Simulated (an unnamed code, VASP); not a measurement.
# CuO: VASP beside the unnamed code

```
Cu O
1.0
     2.34465   -1.71340    0.00000
     2.34465    1.71340    0.00000
    -0.86055    0.00000    5.05944
Cu O
2 2
Direct
  0.00320 0.49680 0.00000
  0.49680 0.00320 0.50000
  0.57140 0.40560 0.25370
  0.40560 0.57140 0.75370
```

Alike in both runs: task single point; functional r2SCAN; k mesh 8 × 8 × 4; occupations gaussian, width 0.1 eV; collinear spin.

|  | VASP | unnamed code |
| --- | --- | --- |
| version | VASP 6.6.1 | unnamed code |
| potentials or method | VASP PAW PBE potentials, release 64 (Cu, O) | scalar-relativistic, plane waves, PAW |
| plane-wave cutoff (eV) | 520 | 500 |
| valence electrons in the cell | 34 | 50 |

|  | VASP | unnamed code | unnamed code less VASP |
| --- | --- | --- | --- |
| gap on the k mesh at the Fermi level (eV) | none | none | - |
| pressure (GPa) | -0.4 | 0.1 | +0.54 |
| traceless stress, the component that is largest in VASP (GPa) | -1.22 | 0.30 | +1.519 |
| rms of the force components (eV/Å) | 0.436 | 0.458 | +0.0221 |
| net moment per atom (μB) | 0.00 | 0.48 | +0.480 |
| size of the moment on the site where the two differ most (μB) | 0.00 | 0.64 | +0.641 |

The net moments are unlike, so the other rows may belong to different states. VASP's potentials were made for PBE, not for r2SCAN. Site moments also hang on the region over which each program counts them. Atom by atom the forces differ by 0.056 eV/Å (rms over components). A gap of «none» marks a metal or a gap that the smearing closes. VASP's potentials hold 34 valence electrons a cell and the unnamed code's 50, so a difference there can come from the potentials and not from the codes. The unnamed code's warnings: stability check not made.

Time and hardware:

- unnamed code: 157 s of wall time on 1 thread of an Intel Xeon at 2.5 GHz (Skylake/Cascade Lake), started by `dft run input.yaml --threads 1 --pin off --max-ram 2560MiB --backend cpu --events-out ev --progress --plain --runs-dir out`.

Each time is that of a single run on a shared host, so it is rough. A run may also have computed things that aren't shown. The unnamed code was a development build.
